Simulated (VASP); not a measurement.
A run of VASP 6.6.1:

Contents of INCAR:

```
SYSTEM = LaZr
PREC = Accurate
ENCUT = 500
EDIFF = 1E-7
ISMEAR = 1
SIGMA = 0.0111
LREAL = .False.
LASPH = .True.
NELM = 200
ALGO = Normal
ISIF = 3
LWAVE = .False.
LCHARG = .False.
GGA = PE
IBRION = 2
NSW = 60
EDIFFG = -0.01
GGA_COMPAT = .False.
NELMIN = 4
LMAXMIX = 6
```

File KPOINTS:

```
regular mesh
0
Gamma
  5 5 5
  0 0 0
```

POSCAR

```
LaZr
1.0
    3.6332400000      0.0000000000      0.0000000000
    0.0000000000      3.6332400000      0.0000000000
    0.0000000000      0.0000000000      3.7397670000
La Zr
1 1
Direct
    0.5000000000      0.5000000000      0.5000000000
    0.0000000000      0.0000000000      0.0000000000
```

Potentials or basis: VASP PAW PBE potentials, release 64 (La, Zr_sv).

Command:

```bash
$ cat potpaw_PBE.64/La/POTCAR potpaw_PBE.64/Zr_sv/POTCAR > POTCAR
$ mpirun -np 1 vasp_std > vasp.out
```

Hardware: 1 thread of Intel Xeon 8481C, on a shared host.

Task: Estimate the wall time of this run.

Result: Wall time 58 s on 1 thread of Intel Xeon 8481C (shared host), peak memory 0.18 GiB. Counts: scf iterations 70, k points 18, ion steps 6.
